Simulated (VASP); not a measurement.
Here is a VASP 6.6.1 calculation.

INCAR

```
PREC = Accurate
ENCUT = 600
EDIFF = 1E-7
ISMEAR = 0
SIGMA = 0.1
LREAL = F
LASPH = T
NELM = 60
ALGO = Normal
ISIF = 3
LWAVE = F
LCHARG = F
GGA = PE
IBRION = 2
NSW = 100
EDIFFG = -0.01
LUSENCCL = F
```

File KPOINTS:

```
Automatic mesh
0
Gamma
  12 12 12
```

Contents of POSCAR:

```
Ca2Se
1.0
    2.0311171247      1.1726660187      6.9090517571
   -2.0311171247      1.1726660187      6.9090517571
    0.0000000000     -2.3453320374      6.9090517571
Ca Se
2 1
Direct
    0.5781323011      0.5781323011      0.5781323011
    0.7558060930      0.7558060930      0.7558060930
    0.9996425127      0.9996425127      0.9996425127
```

Potentials or basis: VASP PAW PBE potentials, release 64 (Ca_sv, Se).

The run is started by

```sh
$ cat potpaw_PBE.64/Ca_sv/POTCAR potpaw_PBE.64/Se/POTCAR > POTCAR
$ mpirun -np 1 vasp_std > vasp.out
```

**Question.** What does it give for the relaxed volume?

**Answer.** 33.00 Å³/atom.

**Question.** Estimate the relaxed cell.

**Answer.** a = 7.298 Å, b = 7.298 Å, c = 7.298 Å, α = 32.36°, β = 32.36°, γ = 32.36°.

Forces on the atoms (eV/Å):
```
Ca   0.000  0.000 -0.004
Ca   0.000  0.000  0.002
Se   0.000  0.000  0.001
```

Time and hardware: the PBE cell relaxation behind this (3 atoms in its input) took 11 min of wall time on one NVIDIA H100 GPU, with one MPI rank of Intel Xeon Platinum 8481C (Sapphire Rapids). The host and GPU were shared with other jobs.
